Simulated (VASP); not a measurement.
A run of VASP 6.6.1 is set up as follows.

Contents of INCAR:

```
SYSTEM = GaHgS
PREC = Accurate
ENCUT = 520
EDIFF = 1E-6
ISMEAR = 0
SIGMA = 0.2
LREAL = .FALSE.
LASPH = .TRUE.
NELM = 80
ALGO = Normal
ISIF = 2
LWAVE = .FALSE.
LCHARG = .TRUE.
GGA = PE
LELF = .TRUE.
LVHAR = .TRUE.
NBANDS = 40
```

The input KPOINTS:

```
regular mesh
0
G
  6 6 2
  0 0 0
```

POSCAR

```
GaHgS
1.0
    3.5474305365     -0.0002928216      0.0014475674
   -0.0003077344      3.5456117059      0.0001297152
    0.0039027504      0.0006173246     11.7886553199
Ga Hg S
2 2 2
Direct
    0.4945048590      0.4984175731     -0.0000807341
    0.5049672434      0.5013845343      0.4999439099
    0.4997946053      0.4997778290      0.2501048364
    0.5002337919      0.5003291790      0.7499743793
   -0.0039230573     -0.0010699746     -0.0000290522
    0.0044225577      0.0011608592      0.5000866607
```

Potentials or basis: VASP PAW PBE potentials, release 64 (Ga_d, Hg, S).

The run is started by

```console
$ cat potpaw_PBE.64/Ga_d/POTCAR potpaw_PBE.64/Hg/POTCAR potpaw_PBE.64/S/POTCAR > POTCAR
$ mpirun -np 1 vasp_std > vasp.out
```

(1) Estimate the band gap on the k mesh.

(2) Predict the pressure.

(3) Predict the largest force.

Answers

(1) zero (bands 31 and 32 overlap by 2.75 eV).

(2) 0.0 GPa.

(3) 0.011 eV/Å.

Caveat: spin-orbit coupling is left out, which moves the levels of the heavy elements.

Run time: the PBE single point behind this (6 atoms in its input) took 7.9 min of wall time on one MPI rank of virtual AMD Turin. The host was shared with other jobs, which can slow a run.
